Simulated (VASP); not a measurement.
# Cd5B3O9F (Cm) in VASP: single point with PBE

Aim: the single point of Cd5B3O9F with PBE.

All numbers are computed with VASP 6.6.1; they aren't measurements. Logs are shortened: lines on timing, memory, paths and dates and some standing lists are left out, and cuts for length are marked.

## (1) The cell of the first run

It takes space group Cm (No. 8, monoclinic). Conventional cell: a = 8.039 Å, b = 15.785 Å, c = 3.593 Å, α = 90.00°, β = 99.48°, γ = 90.00°. Cd (site symmetry m) has 4 O at 2.25 to 2.29 Å and 2 F at 2.38 to 2.57 Å within 3.0 Å. Cd (site symmetry 1) has 5 O at 2.27 to 2.38 Å and 1 F at 2.39 Å and 1 B at 2.99 Å within 3.0 Å. Within 4.1 Å of Cd (site symmetry 1) lie 13 O at 2.32 to 4.08 Å and 5 B at 2.84 to 3.34 Å and 7 Cd at 3.44 to 3.80 Å. Within 1.8 Å of B (site symmetry 1) lie 3 O at 1.38 to 1.40 Å. B (site symmetry m) has 3 O at 1.38 to 1.39 Å within 1.8 Å. Within 1.8 Å of O (site symmetry 1) lie 1 B at 1.38 Å. Within 1.9 Å of O (site symmetry 1) lie 1 B at 1.39 Å. O (site symmetry 1) has 1 B at 1.40 Å within 1.9 Å.

## (2) Single point, PBE

Contents of INCAR:

```
ALGO = Normal
EDIFF = 1E-7
ENCUT = 520
GGA = PE
ISIF = 2
ISMEAR = -1
LASPH = T
LCHARG = F
LREAL = Auto
LWAVE = F
NBANDS = 80
NELM = 60
PREC = Accurate
SIGMA = 0.02
```

Contents of KPOINTS:

```
k-points
0
Gamma
  2 2 2
```

Contents of POSCAR:

```
Cd5B3O9F
1.0
    4.0192727090     -7.8925740312      0.0051048732
    4.0192727090      7.8925740312      0.0051048732
   -0.5964397868      0.0000000000      3.5429275513
Cd B O F
5 3 9 1
Direct
    0.2506278776      0.2506278776      0.7779907276
    0.9736205958      0.7323071169      0.0865465275
    0.7323071169      0.9736205958      0.0865465275
    0.6455341322      0.2908833784      0.3860612637
    0.2908833784      0.6455341322      0.3860612637
    0.9606696641      0.3538687214      0.8358608511
    0.3538687214      0.9606696641      0.8358608511
    0.5972747788      0.5972747788      0.4733128102
    0.9104564490      0.4435628678      0.0682193643
    0.4435628678      0.9104564490      0.0682193643
    0.7587423424      0.6051505329      0.5326020003
    0.6051505329      0.7587423424      0.5326020003
    0.1519297656      0.4386509926      0.8233679643
    0.4386509926      0.1519297656      0.8233679643
    0.4256443310      0.4256443310      0.3506024657
    0.8204376265      0.1770867964      0.6365238157
    0.1770867964      0.8204376265      0.6365238157
    0.0359720308      0.0359720308      0.1638304228
```

Potentials or basis: VASP PAW PBE potentials, release 64 (Cd, B, O, F).

Launch:

```console
$ cat potpaw_PBE.64/Cd/POTCAR potpaw_PBE.64/B/POTCAR potpaw_PBE.64/O/POTCAR potpaw_PBE.64/F/POTCAR > POTCAR
$ mpirun -np 1 vasp_std > vasp.out
```

OUTCAR:

```text
EDIFF = 1E-7
   ENCUT = 520
   GGA = PE
   ISIF = 2
   ISMEAR = -1
   LASPH = T
   LREAL = Auto
   NELM = 60
   PREC = Accurate

 ion  position               nearest neighbor table
   1  0.251  0.251  0.778-  15 2.25  14 2.29  13 2.29  15 2.29  18 2.38  18 2.57   5 3.70   4 3.70

   2  0.974  0.732  0.087-   9 2.27  17 2.31  11 2.33  17 2.33  11 2.38  18 2.39   5 3.44   4 3.55
                             4 3.76
   3  0.732  0.974  0.087-  10 2.27  16 2.31  12 2.33  16 2.33  12 2.38  18 2.39   4 3.44   5 3.55
                             5 3.76
   4  0.646  0.291  0.386-  14 2.32  14 2.33  11 2.33   9 2.35  16 2.45  10 2.81  15 2.82   6 2.84
                             9 2.87   7 2.94   3 3.44   2 3.55   1 3.70   2 3.76
   5  0.291  0.646  0.386-  13 2.32  13 2.33  12 2.33  10 2.35  17 2.45   9 2.81  15 2.82   7 2.84
                            10 2.87   6 2.94   2 3.44   3 3.55   1 3.70   3 3.76
   6  0.961  0.354  0.836-   9 1.38  16 1.39  13 1.40   4 2.84   5 2.94
   7  0.354  0.961  0.836-  10 1.38  17 1.39  14 1.40   5 2.84   4 2.94
   8  0.597  0.597  0.473-  15 1.38  12 1.39  11 1.39
   9  0.910  0.444  0.068-   6 1.38   2 2.27   4 2.35   5 2.81   4 2.87
  10  0.444  0.910  0.068-   7 1.38   3 2.27   5 2.35   4 2.81   5 2.87
  11  0.759  0.605  0.533-   8 1.39   2 2.33   4 2.33   2 2.38
  12  0.605  0.759  0.533-   8 1.39   3 2.33   5 2.33   3 2.38
  13  0.152  0.439  0.823-   6 1.40   1 2.29   5 2.32   5 2.33
  14  0.439  0.152  0.823-   7 1.40   1 2.29   4 2.32   4 2.33
  15  0.426  0.426  0.351-   8 1.38   1 2.25   1 2.29   4 2.82   5 2.82
  16  0.820  0.177  0.637-   6 1.39   3 2.31   3 2.33   4 2.45
  17  0.177  0.820  0.637-   7 1.39   2 2.31   2 2.33   5 2.45
  18  0.036  0.036  0.164-   1 2.38   2 2.39   3 2.39   1 2.57

  LATTYP: Found a base centered monoclinic cell.
 ALAT       =     8.0385519017
 B/A-ratio  =     1.9636805553
 C/A-ratio  =     0.4469438211
 COS(beta)  =    -0.1647580035

  Lattice vectors:

 A1 = (   4.0192727090,  -7.8925740312,   0.0051048732)
 A2 = (   4.0192727090,   7.8925740312,   0.0051048732)
 A3 = (  -0.5964397868,   0.0000000000,   3.5429275513)

Analysis of symmetry for initial positions (statically):
=====================================================================
 Subroutine PRICEL returns:
 Original cell was already a primitive cell.

 Routine SETGRP: Setting up the symmetry group for a
 base centered monoclinic supercell.

 Subroutine GETGRP returns: Found  2 space group operations
 (whereof  2 operations were pure point group operations)
 out of a pool of  4 trial point group operations.

The static configuration has the point symmetry C_1h.

Analysis of symmetry for dynamics (positions and initial velocities):
=====================================================================
 Subroutine PRICEL returns:
 Original cell was already a primitive cell.

 Routine SETGRP: Setting up the symmetry group for a
 base centered monoclinic supercell.

 Subroutine GETGRP returns: Found  2 space group operations
 (whereof  2 operations were pure point group operations)
 out of a pool of  4 trial point group operations.

The dynamic configuration has the point symmetry C_1h.

 Subroutine INISYM returns: Found  2 space group operations
 (whereof  2 operations are pure point group operations),
 and found     1 'primitive' translations

----------------------------------------------------------------------------------------

                                     Primitive cell

  volume of cell :     224.8284

  direct lattice vectors                    reciprocal lattice vectors
     4.019272709 -7.892574031  0.005104873     0.124374023 -0.063350689  0.020937943
     4.019272709  7.892574031  0.005104873     0.124374023  0.063350689  0.020937943
    -0.596439787  0.000000000  3.542927551    -0.000358412  0.000000000  0.282192118

  length of vectors
     8.857048267  8.857048267  3.592781103     0.141140372  0.141140372  0.282192345

  position of ions in fractional coordinates (direct lattice)
     0.250627878  0.250627878  0.777990728
     0.973620596  0.732307117  0.086546527
     0.732307117  0.973620596  0.086546527
     0.645534132  0.290883378  0.386061264
     0.290883378  0.645534132  0.386061264
     0.960669664  0.353868721  0.835860851
[... 10 lines left out ...]
     0.177086796  0.820437627  0.636523816
     0.035972031  0.035972031  0.163830423

  ion indices of the primitive-cell ions
   primitive index   ion index
                 1           1
                 2           2
                 3           3
                 4           4
                 5           5
                 6           6
[... 10 lines left out ...]
                17          17
                18          18

----------------------------------------------------------------------------------------

 KPOINTS: k-points

Automatic generation of k-mesh.
 Grid dimensions read from file:
 generate k-points for:    2    2    2

 Generating k-lattice:

  Cartesian coordinates                     Fractional coordinates (reciprocal lattice)
     0.062187011 -0.031675344  0.010468972     0.500000000  0.000000000  0.000000000
     0.062187011  0.031675344  0.010468972     0.000000000  0.500000000  0.000000000
    -0.000179206  0.000000000  0.141096059     0.000000000  0.000000000  0.500000000

  Length of vectors
     0.070570186  0.070570186  0.141096173

  Shift w.r.t. Gamma in fractional coordinates (k-lattice)
     0.000000000  0.000000000  0.000000000

 Subroutine IBZKPT returns following result:
 ===========================================

 Found      6 irreducible k-points:

 Following reciprocal coordinates:
            Coordinates               Weight
  0.000000  0.000000  0.000000      1.000000
  0.500000  0.000000  0.000000      2.000000
  0.500000  0.500000  0.000000      1.000000
 -0.000000 -0.000000  0.500000      1.000000
  0.500000  0.000000  0.500000      2.000000
  0.500000  0.500000  0.500000      1.000000
   k-points           NKPTS =      6   k-points in BZ     NKDIM =      6   number of bands    NBANDS=     80
   number of dos      NEDOS =    301   number of ions     NIONS =     18
   total plane-waves  NPLWV = 137200
   dimension x,y,z NGX =    70 NGY =   70 NGZ =   28
   dimension x,y,z NGXF=   140 NGYF=  140 NGZF=   56
   ions per type =               5   3   9   1
   NGX,Y,Z   is equivalent  to a cutoff of  13.14, 13.14, 12.96 a.u.
   NGXF,Y,Z  is equivalent  to a cutoff of  26.28, 26.28, 25.91 a.u.
 SYSTEM =  unknown system
   PREC   = accura    normal or accurate (medium, high low for compatibility)
   ISTART =      0    job   : 0-new  1-cont  2-samecut
   ICHARG =      2    charge: 1-file 2-atom 10-const
   ISPIN  =      1    spin polarized calculation?
   LNONCOLLINEAR =      F non collinear calculations
   LSORBIT =      F    spin-orbit coupling
   LASPH  =      T    aspherical Exc in radial PAW
   ENCUT  =  520.0 eV  38.22 Ry    6.18 a.u.  16.47 16.47  6.68*2*pi/ulx,y,z
   NELM   =     60;   NELMIN=  2; NELMDL= -5     # of ELM steps
   EDIFF  = 0.1E-06   stopping-criterion for ELM
   LREAL  =      T    real-space projection
   EDIFFG = 0.1E-05   stopping-criterion for IOM
   NSW    =      0    number of steps for IOM
   IBRION =     -1    ionic relax: 0-MD 1-quasi-New 2-CG
   NFREE  =      0    steps in history (QN), initial steepest desc. (CG)
   ISIF   =      2    stress and relaxation
   ISYM   =      2    0-nonsym 1-usesym 2-fastsym
   POTIM  = 0.5000    time-step for ionic-motion
   TEBEG  =    0.0;   TEEND  =   0.0 temperature during run
   PSTRESS=    0.0 pullay stress
   NELECT =     130.0000    total number of electrons
   NUPDOWN=      -1.0000    fix difference up-down
   EMIN   =  10.00;   EMAX   =-10.00  energy-range for DOS
   EFERMI =   0.00;   METHOD = LEGACY
   ISMEAR =    -1;   SIGMA  =   0.02  broadening in eV -4-tet -1-fermi 0-gaus
   EFERMI_NEDOS =   21; number of points for ismear=-14 and -15
   IALGO  =     38    algorithm
   IMIX   =      4    mixing-type and parameters
     AMIX     =   0.40;   BMIX     =  1.00
     AMIX_MAG =   1.60;   BMIX_MAG =  1.00
  volume/ion in A,a.u.               =      12.49        84.29
  Fermi-wavevector in a.u.,A,eV,Ry     =   1.363868  2.577336 25.308669  1.860135
  Thomas-Fermi vector in A             =   2.490233
   LORBIT       =      0    0 simple, 1 ext, 2 COOP (PROOUT), +10 PAW based schemes
   GGA     = PE    functional components
   LHFCALC =     F    Hartree Fock is set to
   AEXX    =    0.0000 exact exchange contribution
   IVDW    =     0    specifies the selected vdW correction
   LEPSILON=     F    determine dielectric tensor
   LRPA    =     F    only Hartree local field effects (RPA)
 non-spin polarized calculation
  energy-cutoff  :      520.00
  volume of cell :      224.83
 maximum number of plane-waves:      6061
 NGX is ok and might be reduce to    70

 number of electron     130.0000001 magnetization

 Free energy of the ion-electron system (eV)
  ---------------------------------------------------
  ext. energy  EPLUGINS =         0.00000000
  ---------------------------------------------------
  free energy    TOTEN  =      -101.50455321 eV

  energy without entropy =     -101.50455321  energy(sigma->0) =     -101.50455321

 E-fermi :   1.2955     XC(G=0): -10.4079

 val. band max:        0.8197113382   @ k =   0.5000   0.0000   0.0000
 cond. band min:       2.3769802555   @ k =   0.0000   0.0000   0.0000
 fundamental gap:      1.5572689173
 Fermi energy:         1.2955433897

 k-point     1 :       0.0000    0.0000    0.0000
  band No.  band energies     occupation
      1     -21.0788      2.00000
      2     -18.0682      2.00000
      3     -17.8307      2.00000
      4     -17.7993      2.00000
      5     -16.6650      2.00000
      6     -16.6615      2.00000
[... 69 lines left out ...]
     76       8.9266      0.00000
     77      10.1906      0.00000

 k-point     2 :       0.5000    0.0000    0.0000
  band No.  band energies     occupation
      1     -21.0786      2.00000
      2     -17.9524      2.00000
      3     -17.9272      2.00000
      4     -17.8463      2.00000
      5     -16.7139      2.00000
      6     -16.6360      2.00000
[... 69 lines left out ...]
     76       9.0275      0.00000
     77       9.2372      0.00000

 k-point     3 :       0.5000    0.5000    0.0000
  band No.  band energies     occupation
      1     -21.0787      2.00000
      2     -17.9991      2.00000
      3     -17.9051      2.00000
      4     -17.8161      2.00000
      5     -16.7130      2.00000
      6     -16.6430      2.00000
[... 69 lines left out ...]
     76       8.9053      0.00000
     77       9.3221      0.00000

 k-point     4 :      -0.0000   -0.0000    0.5000
  band No.  band energies     occupation
      1     -21.0484      2.00000
      2     -17.7777      2.00000
      3     -17.7517      2.00000
      4     -17.7064      2.00000
      5     -16.5666      2.00000
      6     -16.5406      2.00000
[... 69 lines left out ...]
     76       8.8186      0.00000
     77       9.4317      0.00000

 k-point     5 :       0.5000    0.0000    0.5000
  band No.  band energies     occupation
      1     -21.0483      2.00000
      2     -17.7793      2.00000
      3     -17.7346      2.00000
      4     -17.7221      2.00000
      5     -16.5651      2.00000
      6     -16.5582      2.00000
[... 69 lines left out ...]
     76       8.8395      0.00000
     77       9.4794      0.00000

 k-point     6 :       0.5000    0.5000    0.5000
  band No.  band energies     occupation
      1     -21.0483      2.00000
      2     -17.7766      2.00000
      3     -17.7374      2.00000
      4     -17.7216      2.00000
      5     -16.5853      2.00000
      6     -16.5475      2.00000
[... 69 lines left out ...]
     76       9.0984      0.00000
     77       9.2565      0.00000
 [bands above 77 left out]

------------------------ aborting loop because EDIFF is reached ----------------------------------------

  FORCE on cell =-STRESS in cart. coord.  units (eV):
  Direction    XX          YY          ZZ          XY          YZ          ZX
  --------------------------------------------------------------------------------------
  -------------------------------------------------------------------------------------
  Total        1.3171637      1.2738497      1.0294208      0.0000000      0.0000000      0.1080080
  in kB        9.3864008      9.0777356      7.3358805      0.0000000      0.0000000      0.7696889
  external PRESSURE =       8.6000056 kB  Pullay stress =       0.0000000 kB

 VOLUME and BASIS-vectors are now :
 -----------------------------------------------------------------------------
  energy-cutoff  :      520.00
  volume of cell :      224.83
      direct lattice vectors                 reciprocal lattice vectors
     4.019272709 -7.892574031  0.005104873     0.124374023 -0.063350689  0.020937943
     4.019272709  7.892574031  0.005104873     0.124374023  0.063350689  0.020937943
    -0.596439787  0.000000000  3.542927551    -0.000358412  0.000000000  0.282192118

 POSITION                                       TOTAL-FORCE (eV/Angst)
 -----------------------------------------------------------------------------------
      1.55066      0.00000      2.75892        -0.052826      0.000000     -0.009325
      6.80497     -1.90458      0.31534         0.008701      0.032481      0.007810
      6.80497      1.90458      0.31534         0.008701     -0.032481      0.007810
      3.53346     -2.79911      1.37257        -0.000044     -0.009786      0.009920
      3.53346      2.79911      1.37257        -0.000044      0.009786      0.009920
      4.78495     -4.78922      2.96810         0.007115      0.000555     -0.003171
[... 10 lines left out ...]
      3.62967      5.07769      2.26025        -0.028135      0.014091     -0.037300
      0.19145      0.00000      0.58081        -0.001717      0.000000      0.014975
 -----------------------------------------------------------------------------------
    total drift:                               -0.012045     -0.000000      0.011020

  FREE ENERGIE OF THE ION-ELECTRON SYSTEM (eV)
  ---------------------------------------------------
  free  energy   TOTEN  =      -101.5045532113 eV

  energy  without entropy=     -101.5045532113  energy(sigma->0) =     -101.50455321
```

Wall time 6.2 min (1 thread of Intel Xeon Platinum 8375C at 2.90GHz (Ice Lake), shared host); peak memory 0.4 GiB.

What came out:

| Quantity | Value |
| --- | --- |
| Free energy | -101.5046 eV |
| Pressure | 0.9 GPa |
| Largest force | 0.054 eV/Å |
| Band gap on the k mesh | 1.56 eV (least direct gap 1.57 eV) |

Forces in eV/Å, atoms in the order of the input:
```
Cd  -0.053  0.000 -0.009
Cd   0.009  0.032  0.008
Cd   0.009 -0.032  0.008
Cd   0.000 -0.010  0.010
Cd   0.000  0.010  0.010
B    0.007  0.001 -0.003
B    0.007 -0.001 -0.003
B   -0.012  0.000 -0.004
O   -0.014  0.014  0.038
O   -0.014 -0.014  0.038
O    0.040 -0.029  0.017
O    0.040  0.029  0.017
O    0.023 -0.022 -0.017
O    0.023  0.022 -0.017
O   -0.009  0.000 -0.031
O   -0.028 -0.014 -0.037
O   -0.028  0.014 -0.037
F   -0.002  0.000  0.015
```

Caveat: the k points lie up to 0.89 Å⁻¹ apart, too coarse for converged energies, forces and pressures.
